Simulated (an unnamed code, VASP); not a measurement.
# LiMg6Mo: VASP beside the unnamed code

```
CELL_PARAMETERS angstrom
4.23677 -0.01542 0.00428
-0.01081 4.22509 4.45362
0.01943 -4.27714 4.50431
ATOMIC_POSITIONS crystal
Mo 0.00000 0.12263 0.12263
Mg 0.50000 0.35408 0.35408
Mg 0.50000 0.89297 0.89297
Mg 0.50000 0.36744 0.88049
Mg 0.50000 0.88049 0.36744
Mg 0.00000 0.12829 0.62259
Mg 0.00000 0.62259 0.12829
Li 0.00000 0.63151 0.63151
```

Alike in both runs: task single point; functional BLYP; k mesh 6 × 5 × 5; occupations methfessel-paxton of order 1, width 0.1 eV; no spin polarisation.

|  | VASP | unnamed code |
| --- | --- | --- |
| version | VASP 6.6.1 | unnamed code |
| potentials or method | VASP PAW PBE potentials, release 64 (Mo_sv, Mg, Li_sv) | unnamed-code PAW |
| plane-wave cutoff (eV) | 520 | 420 |
| valence electrons in the cell | 29 | 77 |

The unnamed code gave:

* gap on the k mesh at the Fermi level (eV): none
* rms of the force components (eV/Å): 0.029

Task: What did VASP give for the same quantities?

Result: gap on the k mesh at the Fermi level (eV): none; rms of the force components (eV/Å): 0.027.

VASP's potentials were made for PBE, not for BLYP. Atom by atom the forces differ by 0.002 eV/Å (rms over components). A gap of «none» marks a metal or a gap that the smearing closes. VASP's potentials hold 29 valence electrons a cell and the unnamed code's 77, so a difference there can come from the potentials and not from the codes.

Noted on VASP's run: the cutoff is under 1.25 times that of the potentials, so the pressure is a little rough.

Time and hardware:

|  | VASP | unnamed code |
| --- | --- | --- |
| wall time | not given | 27 s |
| run on | 1 core | 4 threads |
| processor | Intel Xeon 6975P-C (Granite Rapids) | AMD EPYC (Zen 3) |
| launch command | `mpirun -np 1 vasp_std > vasp.out` | `dft run input.yaml --threads 4 --pin off --max-ram 11264MiB --backend cpu --events-out ev --progress --plain --runs-dir out` |

Each time is that of a single run on a host shared with other jobs, which can slow it. A run may also have computed things that aren't shown. The unnamed code was a development build. These times show the scale of the cost.
